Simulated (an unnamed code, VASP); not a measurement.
**Two plane-wave programs on SiC**

```xyz
12
Lattice="3.0766 0.0000 0.0000 -1.5383 2.6644 0.0000 0.0000 0.0000 15.0981" Properties=species:S:1:pos:R:3 pbc="T T T"
Si    0.0000    1.7763   12.5765
Si    1.5383    0.8881    5.0275
Si    1.5383    0.8881   10.0629
Si    0.0000    1.7763    2.5138
Si    0.0000    0.0000    7.5450
Si    0.0000    0.0000   15.0940
C     0.0000    0.0000   13.2013
C     0.0000    0.0000    5.6522
C     0.0000    1.7763   10.6894
C     1.5383    0.8881    3.1404
C     1.5383    0.8881    8.1759
C     0.0000    1.7763    0.6269
```

Alike in both runs: task single point; functional PBEsol; k mesh 6 × 6 × 2; occupations gaussian, width 0.1 eV; no spin polarisation.

|  | VASP | unnamed code |
| --- | --- | --- |
| version | VASP 6.6.1 | unnamed code |
| potentials or method | VASP PAW PBE potentials, release 64 (Si, C) | scalar-relativistic, plane waves, PAW |
| plane-wave cutoff (eV) | 600 | 420 |
| valence electrons in the cell | 48 | 48 |

|  | VASP | unnamed code | unnamed code less VASP |
| --- | --- | --- | --- |
| gap on the k mesh at the Fermi level (eV) | 1.91 | 1.92 | +0.008 |
| least direct gap on the mesh (eV) | 3.01 | 3.02 | +0.011 |
| pressure (GPa) | 0.7 | 0.5 | -0.21 |
| traceless stress, the component that is largest in VASP (GPa) | -0.17 | -0.16 | +0.003 |

VASP's potentials were made for PBE, not for PBEsol, and the unnamed code warns of the same on its side.

Run times:

|  | VASP | unnamed code |
| --- | --- | --- |
| wall time | not given | 1.4 s |
| run on | 1 core | 4 threads |
| processor | virtual AMD Turin | Intel Xeon at 2.3 GHz |
| launch command | `mpirun -np 1 vasp_std > vasp.out` | `dft run input.yaml --threads 4 --pin off --max-ram 6144MiB --backend cpu --events-out ev --progress --plain --runs-dir out` |

Each run was timed once on a host shared with other jobs, which can slow it. A time includes anything else that the run computed. The unnamed code was a development build. These times show the scale of the cost.
